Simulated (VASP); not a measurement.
# Ge (I4_1/amd) in VASP: a series of runs, part 2 of 2

VASP 6.6.1.

### Step 3. Electric field gradients, PBE (equal xx and yy strain of +2 %)

Input file INCAR:

```
SYSTEM = Ge
PREC     = Accurate       ! precision mode
ENCUT    = 410            ! plane-wave cutoff, eV
EDIFF    = 1E-8           ! SCF threshold, eV
ISMEAR   = -1             ! smearing method
SIGMA    = 0.05           ! smearing width, eV
LREAL    = .False.        ! projectors in reciprocal space
LASPH    = .True.         ! aspherical terms in the spheres
NELM     = 120            ! most SCF steps
ALGO     = Normal         ! electronic algorithm
ISIF     = 2              ! what is computed and relaxed
LWAVE    = .False.        ! write WAVECAR
LCHARG   = .False.        ! write CHGCAR
GGA      = PE             ! functional
LEFG     = .True.       
NBANDS   = 21             ! bands
GGA_COMPAT= .False.
```

Input file KPOINTS:

```
Automatic mesh
0
Gamma
  10 10 10
  0 0 0
```

Input file POSCAR:

```
Ge
1.0
    0.0000000000      2.8853454000      2.8287700000
    2.8853454000      0.0000000000      2.8287700000
    2.8853454000      2.8853454000      0.0000000000
Ge
2
Direct
    0.5000000000      0.5000000000      0.5000000000
    0.7500000000      0.7500000000      0.7500000000
```

Potentials or basis: VASP PAW PBE potentials, release 64 (Ge_d).

Started as:

```sh
> cat potpaw_PBE.64/Ge_d/POTCAR > POTCAR
> mpirun -np 1 vasp_std > vasp.out
```

OUTCAR:

```text
SYSTEM = Ge
   PREC = Accurate
   ENCUT = 410
   EDIFF = 1E-8
   ISMEAR = -1
   LREAL = .False.
   LASPH = .True.
   NELM = 120
   ISIF = 2
   GGA = PE

 ion  position               nearest neighbor table
   1  0.500  0.500  0.500-   2 2.48   2 2.48   2 2.48   2 2.48
   2  0.750  0.750  0.750-   1 2.48   1 2.48   1 2.48   1 2.48

  LATTYP: Found a body centered tetragonal cell.
 ALAT       =     4.0804945968
 C/A-ratio  =     1.3864838847

  Lattice vectors:

 A1 = (   0.0000000000,  -2.8853454000,  -2.8287700000)
 A2 = (   0.0000000000,   2.8853454000,  -2.8287700000)
 A3 = (   2.8853454000,   0.0000000000,   2.8287700000)

Analysis of symmetry for initial positions (statically):
=====================================================================
 Subroutine PRICEL returns:
 Original cell was already a primitive cell.

 Routine SETGRP: Setting up the symmetry group for a
 body centered tetragonal supercell.

 Subroutine GETGRP returns: Found 16 space group operations
 (whereof  8 operations were pure point group operations)
 out of a pool of 16 trial point group operations.

The static configuration has the point symmetry D_2d.
 The point group associated with its full space group is D_4h.

Analysis of symmetry for dynamics (positions and initial velocities):
=====================================================================
 Subroutine PRICEL returns:
 Original cell was already a primitive cell.

 Routine SETGRP: Setting up the symmetry group for a
 body centered tetragonal supercell.

 Subroutine GETGRP returns: Found 16 space group operations
 (whereof  8 operations were pure point group operations)
[... 158 lines left out ...]
  band No.  band energies     occupation
      1     -20.1465      2.00000
      2     -20.1426      2.00000
      3     -20.1426      2.00000
      4     -20.1112      2.00000
      5     -20.1103      2.00000
      6     -19.9238      2.00000
[... 565 lines left out ...]
     20      16.1268      0.00000
     21      16.1393      0.00000

 [... further k-points ...]

------------------------ aborting loop because EDIFF is reached ----------------------------------------

  FORCE on cell =-STRESS in cart. coord.  units (eV):
  Direction    XX          YY          ZZ          XY          YZ          ZX
  --------------------------------------------------------------------------------------
  -------------------------------------------------------------------------------------
  Total        0.0279060      0.0279060      0.4098518      0.0000000      0.0000000      0.0000000
  in kB        0.9492598      0.9492598     13.9416492      0.0000000      0.0000000      0.0000000
  external PRESSURE =       5.2800563 kB  Pullay stress =       0.0000000 kB

 VOLUME and BASIS-vectors are now :
 -----------------------------------------------------------------------------
  energy-cutoff  :      410.00
  volume of cell :       47.10
      direct lattice vectors                 reciprocal lattice vectors
     0.000000000  2.885345400  2.828770000    -0.173289479  0.173289479  0.176755268
     2.885345400  0.000000000  2.828770000     0.173289479 -0.173289479  0.176755268
     2.885345400  2.885345400  0.000000000     0.173289479  0.173289479 -0.176755268

 POSITION                                       TOTAL-FORCE (eV/Angst)
 -----------------------------------------------------------------------------------
      2.88535      2.88535      2.82877         0.000000      0.000000      0.000000
      4.32802      4.32802      4.24315        -0.000000     -0.000000     -0.000000
 -----------------------------------------------------------------------------------
    total drift:                                0.000000      0.000000      0.000000

  FREE ENERGIE OF THE ION-ELECTRON SYSTEM (eV)
  ---------------------------------------------------
  free  energy   TOTEN  =        -9.0290019536 eV

  energy  without entropy=       -9.0282318183  energy(sigma->0) =       -9.02861689

 Electric field gradients (V/A^2)
---------------------------------------------------------------------
 ion       V_xx      V_yy      V_zz      V_xy      V_xz      V_yz
---------------------------------------------------------------------
   1      -0.581    -0.581     1.163    -0.004    -0.006    -0.006
   2      -0.581    -0.581     1.163    -0.004    -0.006    -0.006
---------------------------------------------------------------------

 Electric field gradients after diagonalization (V/A^2)
 (convention: |V_zz| > |V_xx| > |V_yy|)
----------------------------------------------------------------------
 ion       V_xx      V_yy      V_zz     asymmetry (V_yy - V_xx)/ V_zz
----------------------------------------------------------------------
   1      -0.585    -0.578     1.163       0.006
   2      -0.585    -0.578     1.163       0.006
----------------------------------------------------------------------

           NMR quadrupolar parameters

 Cq : quadrupolar parameter    Cq=e*Q*V_zz/h
 eta: asymmetry parameters     (V_yy - V_xx)/ V_zz
 Q  : nuclear electric quadrupole moment in mb (millibarn)
----------------------------------------------------------------------
 ion       Cq(MHz)       eta       Q (mb)
----------------------------------------------------------------------
   1       0.003       0.006       1.000
   2       0.003       0.006       1.000
----------------------------------------------------------------------
```

OSZICAR:

```text
N       E                     dE             d eps       ncg     rms          rms(c)
DAV:   1     0.176970970320E+03    0.17697E+03   -0.13031E+04  4873   0.320E+03
DAV:   2     0.162824528869E+02   -0.16069E+03   -0.15618E+03  4309   0.552E+02
DAV:   3    -0.832578274090E+01   -0.24608E+02   -0.24484E+02  4994   0.135E+02
DAV:   4    -0.909120187355E+01   -0.76542E+00   -0.76518E+00  4734   0.283E+01
DAV:   5    -0.910343642147E+01   -0.12235E-01   -0.12234E-01  4980   0.391E+00    0.303E+00
DAV:   6    -0.905336310449E+01    0.50073E-01   -0.19237E-02  4978   0.144E+00    0.180E+00
DAV:   7    -0.902715845248E+01    0.26205E-01   -0.42331E-02  4699   0.189E+00    0.142E-01
DAV:   8    -0.902877266985E+01   -0.16142E-02   -0.55716E-03  4839   0.921E-01    0.422E-02
DAV:   9    -0.902898012762E+01   -0.20746E-03   -0.25696E-04  4824   0.184E-01    0.135E-02
DAV:  10    -0.902899959437E+01   -0.19467E-04   -0.35561E-05  5373   0.595E-02    0.592E-03
DAV:  11    -0.902900201452E+01   -0.24202E-05   -0.53659E-06  4860   0.330E-02    0.157E-03
DAV:  12    -0.902900200409E+01    0.10429E-07   -0.18695E-07  4915   0.654E-03    0.544E-04
DAV:  13    -0.902900197206E+01    0.32034E-07   -0.35813E-08  4962   0.324E-03    0.182E-04
DAV:  14    -0.902900195129E+01    0.20773E-07   -0.28455E-09  2966   0.484E-04    0.370E-05
DAV:  15    -0.902900195358E+01   -0.22892E-08   -0.48066E-10  2427   0.289E-04
   1 F= -.90290020E+01 E0= -.90286169E+01  d E =-.770135E-03
```

stdout:

```text
POSCAR found type information on POSCAR Ge
 POSCAR found :  1 types and       2 ions
 scaLAPACK will be used
 LDA part: xc-table for (Slater+PW92), standard interpolation
 POSCAR, INCAR and KPOINTS ok, starting setup
 FFT: planning ... GRIDC
 FFT: planning ... GRID_SOFT
 FFT: planning ... GRID
 WAVECAR not read
 entering main loop
ion   1

ion   2
```

It took 70 s on 1 thread of Intel Xeon 8259CL, shared host; peak memory 0.19 GiB.

Results:

| Quantity | Value |
| --- | --- |
| Free energy | -9.0290 eV |
| Pressure | 0.5 GPa |
| Band gap on the k mesh | 0.11 eV (least direct gap 0.15 eV) |
| Largest electric field gradient by atom | Ge +1.2 V/Å² |

Stress tensor (GPa, compression positive):
```
0.09 0.00 0.00
0.00 0.09 0.00
0.00 0.00 1.39
```

Electric field gradients, principal values (V/Å²):
| atom | least | middle | greatest (by size) |
| --- | --- | --- | --- |
| 1 Ge | -0.578 | -0.585 | 1.163 |
| 2 Ge | -0.578 | -0.585 | 1.163 |

Caveat: the cell differs from its parent crystal (equal xx and yy strain of +2 %); without QUAD_EFG the Cq values of the log hold for a quadrupole moment of 1 mb, not for the nuclei.

### Step 4. Electric field gradients, PBE (equal xx and yy strain of +2 %)

Input file INCAR:

```
PREC = Accurate
ENCUT = 410
EDIFF = 1E-8
ISMEAR = -1
SIGMA = 0.05
LREAL = False
LASPH = True
NELM = 120
ALGO = Normal
ISIF = 2
LWAVE = False
LCHARG = False
GGA = PE
LEFG = True
NBANDS = 21
GGA_COMPAT = False
```

Input file KPOINTS:

```
Automatic mesh
0
Gamma
  10 10 10
```

POSCAR is that of step 3.

Potentials or basis: VASP PAW PBE potentials, release 64 (Ge_d).

Started as:

```sh
> cat potpaw_PBE.64/Ge_d/POTCAR > POTCAR
> mpirun -np 1 vasp_std > vasp.out
```

OUTCAR:

```text
PREC = Accurate
   ENCUT = 410
   EDIFF = 1E-8
   ISMEAR = -1
   LREAL = False
   LASPH = True
   NELM = 120
   ISIF = 2
   GGA = PE

 ion  position               nearest neighbor table
   1  0.500  0.500  0.500-   2 2.48   2 2.48   2 2.48   2 2.48
   2  0.750  0.750  0.750-   1 2.48   1 2.48   1 2.48   1 2.48

  LATTYP: Found a body centered tetragonal cell.
 ALAT       =     4.0804945968
 C/A-ratio  =     1.3864838847

  Lattice vectors:

 A1 = (   0.0000000000,  -2.8853454000,  -2.8287700000)
 A2 = (   0.0000000000,   2.8853454000,  -2.8287700000)
 A3 = (   2.8853454000,   0.0000000000,   2.8287700000)

Analysis of symmetry for initial positions (statically):
=====================================================================
 Subroutine PRICEL returns:
 Original cell was already a primitive cell.

 Routine SETGRP: Setting up the symmetry group for a
[... 766 lines left out ...]
  energy-cutoff  :      410.00
  volume of cell :       47.10
      direct lattice vectors                 reciprocal lattice vectors
     0.000000000  2.885345400  2.828770000    -0.173289479  0.173289479  0.176755268
     2.885345400  0.000000000  2.828770000     0.173289479 -0.173289479  0.176755268
     2.885345400  2.885345400  0.000000000     0.173289479  0.173289479 -0.176755268

 POSITION                                       TOTAL-FORCE (eV/Angst)
 -----------------------------------------------------------------------------------
      2.88535      2.88535      2.82877         0.000000      0.000000      0.000000
      4.32802      4.32802      4.24315        -0.000000     -0.000000     -0.000000
 -----------------------------------------------------------------------------------
    total drift:                                0.000000      0.000000      0.000000

  FREE ENERGIE OF THE ION-ELECTRON SYSTEM (eV)
  ---------------------------------------------------
  free  energy   TOTEN  =        -9.0290019536 eV

  energy  without entropy=       -9.0282318183  energy(sigma->0) =       -9.02861689

 Electric field gradients (V/A^2)
---------------------------------------------------------------------
 ion       V_xx      V_yy      V_zz      V_xy      V_xz      V_yz
---------------------------------------------------------------------
   1      -0.581    -0.581     1.163    -0.004    -0.006    -0.006
   2      -0.581    -0.581     1.163    -0.004    -0.006    -0.006
---------------------------------------------------------------------

 Electric field gradients after diagonalization (V/A^2)
 (convention: |V_zz| > |V_xx| > |V_yy|)
----------------------------------------------------------------------
 ion       V_xx      V_yy      V_zz     asymmetry (V_yy - V_xx)/ V_zz
----------------------------------------------------------------------
   1      -0.585    -0.578     1.163       0.006
   2      -0.585    -0.578     1.163       0.006
----------------------------------------------------------------------

           NMR quadrupolar parameters

 Cq : quadrupolar parameter    Cq=e*Q*V_zz/h
 eta: asymmetry parameters     (V_yy - V_xx)/ V_zz
 Q  : nuclear electric quadrupole moment in mb (millibarn)
----------------------------------------------------------------------
 ion       Cq(MHz)       eta       Q (mb)
----------------------------------------------------------------------
   1       0.003       0.006       1.000
   2       0.003       0.006       1.000
----------------------------------------------------------------------
```

OSZICAR:

```text
N       E                     dE             d eps       ncg     rms          rms(c)
DAV:   1     0.176970970320E+03    0.17697E+03   -0.13031E+04  4873   0.320E+03
DAV:   2     0.162824528869E+02   -0.16069E+03   -0.15618E+03  4309   0.552E+02
DAV:   3    -0.832578274090E+01   -0.24608E+02   -0.24484E+02  4994   0.135E+02
DAV:   4    -0.909120187355E+01   -0.76542E+00   -0.76518E+00  4734   0.283E+01
DAV:   5    -0.910343642147E+01   -0.12235E-01   -0.12234E-01  4980   0.391E+00    0.303E+00
DAV:   6    -0.905336310449E+01    0.50073E-01   -0.19237E-02  4978   0.144E+00    0.180E+00
DAV:   7    -0.902715845248E+01    0.26205E-01   -0.42331E-02  4699   0.189E+00    0.142E-01
DAV:   8    -0.902877266985E+01   -0.16142E-02   -0.55716E-03  4839   0.921E-01    0.422E-02
DAV:   9    -0.902898012762E+01   -0.20746E-03   -0.25696E-04  4824   0.184E-01    0.135E-02
DAV:  10    -0.902899959437E+01   -0.19467E-04   -0.35561E-05  5373   0.595E-02    0.592E-03
DAV:  11    -0.902900201452E+01   -0.24202E-05   -0.53659E-06  4860   0.330E-02    0.157E-03
DAV:  12    -0.902900200409E+01    0.10429E-07   -0.18695E-07  4915   0.654E-03    0.544E-04
DAV:  13    -0.902900197206E+01    0.32034E-07   -0.35813E-08  4962   0.324E-03    0.182E-04
DAV:  14    -0.902900195129E+01    0.20773E-07   -0.28455E-09  2966   0.484E-04    0.370E-05
DAV:  15    -0.902900195358E+01   -0.22892E-08   -0.48066E-10  2427   0.289E-04
   1 F= -.90290020E+01 E0= -.90286169E+01  d E =-.770135E-03
```

Run time: 74 s. Hardware: 1 thread of Intel Xeon 8259CL, shared host; peak memory 0.19 GiB.

What came out:

```
Free energy                             : -9.0290 eV
Pressure                                : 0.5 GPa
Band gap on the k mesh                  : 0.11 eV (least direct gap 0.15 eV)
Largest electric field gradient by atom : Ge +1.2 V/Å²
```

Stress tensor (GPa, compression positive):
```
0.09 0.00 0.00
0.00 0.09 0.00
0.00 0.00 1.39
```

Electric field gradients, principal values (V/Å²):
```csv
atom,least,middle,greatest (by size)
1 Ge,-0.578,-0.585,1.163
2 Ge,-0.578,-0.585,1.163
```

Caveat: the cell differs from its parent crystal (equal xx and yy strain of +2 %); without QUAD_EFG the Cq values of the log hold for a quadrupole moment of 1 mb, not for the nuclei.
